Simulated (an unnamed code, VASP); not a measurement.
## One calculation of BeS, two programs

```
Be S
1.0
     0.00000    2.43431    2.34302
     2.43431    0.00000    2.34302
     2.43431    2.43431    0.00000
Be S
1 1
Direct
  0.00000 0.00000 0.00000
  0.25000 0.25000 0.25000
```

Change from the starting cell: uniaxial_z strain -3.8%.

Alike in both runs: task single point; functional HSE06; k mesh 6 × 6 × 6; no spin polarisation.

```csv
,VASP,unnamed code
version,VASP 6.6.1,unnamed code
potentials or method,"VASP PAW PBE potentials, release 64 (Be, S)","plane waves, PAW"
plane-wave cutoff (eV),520,420
occupations,"gaussian, width 0.01 eV",fixed
valence electrons in the cell,8,8
```

```tsv
	VASP	unnamed code	unnamed code less VASP
gap on the k mesh at the Fermi level (eV)	3.65	3.66	+0.009
pressure (GPa)	2.8	3.0	+0.16
traceless stress, the component that is largest in VASP (GPa)	2.49	2.49	+0.001
```

The unnamed code's warnings: stress exchange threshold loose, stress scf threshold loose.
